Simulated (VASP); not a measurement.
Input of a VASP 6.6.1 run:

File INCAR:

```
SYSTEM = BiSCl
PREC     = Accurate       ! precision mode
ENCUT    = 400            ! plane-wave cutoff, eV
EDIFF    = 1E-6           ! SCF threshold, eV
ISMEAR   = 0              ! smearing method
SIGMA    = 0.01           ! smearing width, eV
LREAL    = .FALSE.        ! projectors in reciprocal space
LASPH    = .TRUE.         ! aspherical terms in the spheres
NELM     = 120            ! most SCF steps
ALGO     = Normal         ! electronic algorithm
ISIF     = 2              ! what is computed and relaxed
LWAVE    = .FALSE.        ! write WAVECAR
LCHARG   = .FALSE.        ! write CHGCAR
LDIPOL   = .TRUE.       
IDIPOL   = 3            
DIPOL    = 0.5 0.5 0.302
GGA      = PS             ! functional
NBANDS   = 21             ! bands
GGA_COMPAT= .FALSE.      
NELMDL   = -8
```

The input KPOINTS:

```
regular mesh
0
G
  6 6 1
  0 0 0
```

Contents of POSCAR:

```
BiSCl
1.0
    4.0377623719      0.0000000000      0.0000000000
   -2.0188811859      3.4968047885      0.0000000000
    0.0000000000      0.0000000000     29.8220220616
Bi S Cl
1 1 1
Direct
    0.0000000000      0.0000000000      0.3056195676
    0.3333333333      0.6666666667      0.3530346253
    0.6666666667      0.3333333333      0.2467170105
```

Potentials or basis: VASP PAW PBE potentials, release 64 (Bi_d, S, Cl).

The run is started by

```bash
$ cat potpaw_PBE.64/Bi_d/POTCAR potpaw_PBE.64/S/POTCAR potpaw_PBE.64/Cl/POTCAR > POTCAR
$ mpirun -np 1 vasp_std > vasp.out
```

**Question.** Predict the largest force.

**Answer.** 0.145 eV/Å.

**Question.** Estimate the band gap on the k mesh.

**Answer.** 1.75 eV (least direct gap 2.05 eV).

Forces in eV/Å, atoms in the order of the input:
```
Bi   0.000  0.000 -0.091
S    0.000  0.000 -0.054
Cl   0.000  0.000  0.145
```

Caveat: the PAW data sets were made with another functional, which shifts forces and pressure a little; spin-orbit coupling is left out, which moves the levels of the heavy elements.

The PBEsol single point behind this (3 atoms in its input) took 2.5 min of wall time on one MPI rank of Intel Xeon 8259CL. The host was shared with other jobs.
